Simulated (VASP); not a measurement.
Write the native input for VASP 6.6.1 that does the following.

```yaml
Task: single point
Functional: PBE
Potentials_or_basis: VASP PAW PBE potentials, release 64 (Ta_pv, Si, Ge_d)
Cutoff: 500 eV
k_mesh: 12 × 12 × 4
Occupations: gaussian, width 0.1 eV
Spin: no spin polarisation
Dipole_correction: no
Further_INCAR_settings: ALGO = Normal; EDIFF = 1e-06; NBANDS = 30
```

The structure of Ta2Si2Ge lies in POSCAR:

```
Ta2Si2Ge
1.0
    2.9625773217      0.0000000000      0.0000000000
   -1.4812886608      2.5656672213      0.0000000000
    0.0000000000      0.0000000000     11.6440049123
Ta Si Ge
2 2 1
Direct
    0.3333333333      0.6666666667      0.2234165923
    0.3333333333      0.6666666667      0.7765834077
    0.6666666667      0.3333333333      0.4002002331
    0.6666666667      0.3333333333      0.5997997669
    0.3333333333      0.6666666667      0.0000000000
```

One way to write it, as run:

INCAR

```
SYSTEM = Ta2Si2Ge
PREC = Accurate
ENCUT = 500
EDIFF = 1E-6
ISMEAR = 0
SIGMA = 0.1
LREAL = .FALSE.
LASPH = .TRUE.
NELM = 120
ALGO = Normal
ISIF = 2
LWAVE = .FALSE.
LCHARG = .TRUE.
GGA = PE
LELF = .TRUE.
LVHAR = .TRUE.
NBANDS = 30
GGA_COMPAT = .FALSE.
```

KPOINTS

```
regular mesh
0
G
  12 12 4
  0 0 0
```

Potentials or basis: VASP PAW PBE potentials, release 64 (Ta_pv, Si, Ge_d).

Launch:

```sh
$ cat potpaw_PBE.64/Ta_pv/POTCAR potpaw_PBE.64/Si/POTCAR potpaw_PBE.64/Ge_d/POTCAR > POTCAR
$ mpirun -np 1 vasp_std > vasp.out
```

Results of the run:

* Pressure: 0.0 GPa
* Largest force: 0.016 eV/Å
* Band gap on the k mesh: zero (bands 22 and 23 overlap by 2.10 eV)

Caveat: spin-orbit coupling is left out, which moves the levels of the heavy elements.

Wall time 2.7 min on 1 thread of Intel Xeon 8481C (shared host), peak memory 0.31 GiB.
